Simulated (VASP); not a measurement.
Runs of VASP 6.6.1 on ZnF2. The structure is that of space group Fm-3m (No. 225), or close to it. The cells are those of the table. 

```csv
level,potentials or basis,cell,k mesh,cutoff (eV),smearing,gap on the mesh (eV),pressure (GPa)
PBEsol,"VASP PAW PBE potentials, release 64 (Zn, F)","a = 3.530 Å, angles 60.0°, 3 atoms",8 × 8 × 8,600,fermi-dirac 0.02 eV,3.34,0.2
PBE,"VASP PAW PBE potentials, release 64 (Zn, F)","a = 3.591 Å, angles 60.0°, 3 atoms",10 × 10 × 10,600,fermi-dirac 0.02 eV,(a),0.2
LDA,"VASP PAW LDA potentials, release 64 (Zn, F)","a = 3.525 Å, angles 60.0°, 3 atoms",8 × 8 × 8,600,gaussian 0.01 eV,3.30,-5.9
r2SCAN,"VASP PAW PBE potentials, release 64 (Zn, F)","a = 3.525 Å, angles 60.0°, 3 atoms",8 × 8 × 8,660,fermi-dirac 0.02 eV,4.26,0.3
r2SCAN,"VASP PAW PBE potentials, release 64 (Zn, F)","a = 3.525 Å, angles 60.0°, 3 atoms",8 × 8 × 8,660,gaussian 0.01 eV,4.26,0.3
```

Alike in all rows: task single point; no spin polarisation.

Task: Fill in the values left out.

Result: (a) 3.27.

Caveats: the structure was generated, so it needn't be the stable form of ZnF2; the PAW data sets were made with another functional, which shifts forces and pressure a little (at least some runs); the cell stands under tension (at least some runs).

A k mesh can miss the band edges.

Wall times with 3 atoms in the input: PBEsol single point, 13 s; LDA single point, 13 s; PBE single point, 29 s; r2SCAN single point (2 runs), 64 to 67 s each. They ran on one MPI rank of Intel Xeon Platinum 8488C (Sapphire Rapids). Launch command: `mpirun -np 1 vasp_std > vasp.out`. This isn't a like-for-like benchmark. The hosts were shared with other jobs, which can slow a run.
